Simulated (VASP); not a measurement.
Set up this calculation in VASP 6.6.1, as the native input.

| Quantity | Value |
| --- | --- |
| Task | single point |
| Functional | PBE |
| Potentials or basis | VASP PAW PBE potentials, release 64 (B) |
| Cutoff | 420 eV |
| k mesh | 36 × 36 × 10 |
| Occupations | gaussian, width 0.1 eV |
| Spin | no spin polarisation |
| Dipole correction | no |
| k mesh for the DOS | 54 × 54 × 15 |
| Occupations for the DOS | tetrahedron |
| Further INCAR settings | ALGO = Normal; EDIFF = 1e-06; NBANDS = 10 |

Crystal: B.

```xyz
2
Lattice="1.8519 0.0000 0.0000 -0.9259 1.6038 0.0000 0.0000 0.0000 5.5795" Properties=species:S:1:pos:R:3 pbc="T T T"
B     0.0000    0.0000    1.8906
B     0.0000    0.0000    3.6889
```

This isn't the form of B at room conditions, which is rhombohedral.

One way to write it, as run:

POSCAR

```
B
1.0
    1.8518525964      0.0000000000      0.0000000000
   -0.9259262982      1.6037513926      0.0000000000
    0.0000000000      0.0000000000      5.5795429703
B
2
Direct
    0.0000000000      0.0000000000      0.3388445701
    0.0000000000      0.0000000000      0.6611554299
```

INCAR.step1

```
PREC = Accurate
ENCUT = 420
EDIFF = 1E-6
ISMEAR = 0
SIGMA = 0.1
LREAL = False
LASPH = True
NELM = 120
ALGO = Normal
ISIF = 2
LWAVE = False
LCHARG = True
GGA = PE
NBANDS = 10
GGA_COMPAT = False
NEDOS = 2001
LORBIT = 11
```

KPOINTS.step1

```
Automatic mesh
0
Gamma
  36 36 10
```

INCAR.step2

```
PREC = Accurate
ENCUT = 420
EDIFF = 1E-6
ISMEAR = -5
SIGMA = 0.1
LREAL = False
LASPH = True
NELM = 120
ALGO = Normal
ISIF = 2
LWAVE = False
LCHARG = False
GGA = PE
LORBIT = 11
NBANDS = 10
NEDOS = 2001
ICHARG = 11
GGA_COMPAT = False
```

KPOINTS.step2

```
Automatic mesh
0
Gamma
  54 54 15
```

Potentials or basis: VASP PAW PBE potentials, release 64 (B).

Run with:

```console
$ cat potpaw_PBE.64/B/POTCAR > POTCAR
$ cp INCAR.step1 INCAR
$ cp KPOINTS.step1 KPOINTS
$ mpirun -np 1 vasp_std > vasp.out
$ cp INCAR.step2 INCAR
$ cp KPOINTS.step2 KPOINTS
$ mpirun -np 1 vasp_std > vasp.out
```

It gave:

| Property | Result |
| --- | --- |
| Valence electrons inside the program's atomic spheres | B 1.92 |

Wall time 3 min on 1 thread of AMD EPYC (Zen 4) (shared host), peak memory 0.35 GiB.
